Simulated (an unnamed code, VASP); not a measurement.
Two plane-wave programs on Ru

```xyz
2
Lattice="2.6741 0.0000 0.0000 -1.3370 2.3158 0.0000 0.0000 0.0000 4.2268" Properties=species:S:1:pos:R:3 pbc="T T T"
Ru    0.0000    1.5439    1.0567
Ru    1.3370    0.7719    3.1701
```

Alike in both runs: functional LDA; k mesh 18 × 18 × 10; occupations gaussian, width 0.1 eV; no spin polarisation.

The unnamed code relaxed the structure, and its values are those at the end. VASP's run is a single point on that final structure, the one shown.

|  | VASP | unnamed code |
| --- | --- | --- |
| version | VASP 6.6.1 | unnamed code |
| potentials or method | VASP PAW LDA potentials, release 64 (Ru_sv) | scalar-relativistic, plane waves, PAW |
| plane-wave cutoff (eV) | 560 | 420 |
| valence electrons in the cell | 32 | 32 |

The unnamed code gave:

| Item | Value |
| --- | --- |
| gap on the k mesh at the Fermi level (eV) | none |
| pressure (GPa) | 0.0 |

Question: What did VASP give for the same quantities?

Answer: gap on the k mesh at the Fermi level (eV): none; pressure (GPa): 0.5.

The unnamed code warns that its potentials were made for another functional, while VASP's fit it. LDA's correlation is that of Perdew and Zunger in VASP and of Perdew and Wang (1992) in the unnamed code. A gap of «none» marks a metal or a gap that the smearing closes.

Time and hardware:

- unnamed code: 13 s of wall time on 2 threads of an AMD EPYC 7R13 (Zen 3), started by `dft run input.yaml --threads 2 --pin off --max-ram 22528MiB --backend cpu --events-out ev --progress --plain --runs-dir out`.

Each run was timed once on a host shared with other jobs, which can slow it. The unnamed code's time covers its whole relaxation, of 7 steps. The unnamed code was a development build. These times show the scale of the cost.
